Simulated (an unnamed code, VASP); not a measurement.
# BiB2Sb: VASP beside the unnamed code

```
Sb B Bi
1.0
     3.79320    0.00000    0.00000
     0.00000    3.79320    0.00000
     0.00000    0.00000    5.36456
Sb B Bi
1 2 1
Direct
  0.00000 0.00000 0.00000
  0.00000 0.50000 0.76182
  0.50000 0.00000 0.23818
  0.50000 0.50000 0.50000
```

Alike in both runs: task single point; functional HSE06; k mesh 4 × 4 × 4; no spin polarisation.

```csv
,VASP,unnamed code
version,VASP 6.6.1,unnamed code
potentials or method,"VASP PAW PBE potentials, release 64 (Sb, B, Bi_d)","plane waves, PAW"
plane-wave cutoff (eV),520,420
occupations,"gaussian, width 0.01 eV",fixed
valence electrons in the cell,26,36
```

The unnamed code gave:

| Property | Result |
| --- | --- |
| gap on the k mesh at the Fermi level (eV) | 1.15 |
| pressure (GPa) | -1.6 |
| rms of the force components (eV/Å) | 0.018 |

**Question.** Estimate VASP's values.

**Answer.** gap on the k mesh at the Fermi level (eV): 1.15; pressure (GPa): -1.9; rms of the force components (eV/Å): 0.007.

VASP's potentials hold 26 valence electrons a cell and the unnamed code's 36, so a difference there can come from the potentials and not from the codes. The unnamed code's warnings: stress exchange threshold loose, stress scf threshold loose.

Spin-orbit coupling is off throughout.
